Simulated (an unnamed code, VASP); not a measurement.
**Rb in VASP and in the unnamed code**

```
CELL_PARAMETERS angstrom
0.00000 3.58362 3.58362
3.58362 0.00000 3.58362
3.58362 3.58362 0.00000
ATOMIC_POSITIONS crystal
Rb 0.00000 0.00000 0.00000
```

Alike in both runs: task single point; functional PBE; k mesh 6 × 6 × 6; occupations gaussian, width 0.05 eV; no spin polarisation.

```csv
,VASP,unnamed code
version,VASP 6.6.1,unnamed code
potentials or method,"VASP PAW PBE potentials, release 64 (Rb_sv)","scalar-relativistic, plane waves, PAW"
plane-wave cutoff (eV),520,420
valence electrons in the cell,9,9
```

```tsv
	VASP	unnamed code	unnamed code less VASP
gap on the k mesh at the Fermi level (eV)	none	none	-
pressure (GPa)	0.0	0.0	0.00
```

A gap of «none» marks a metal or a gap that the smearing closes.
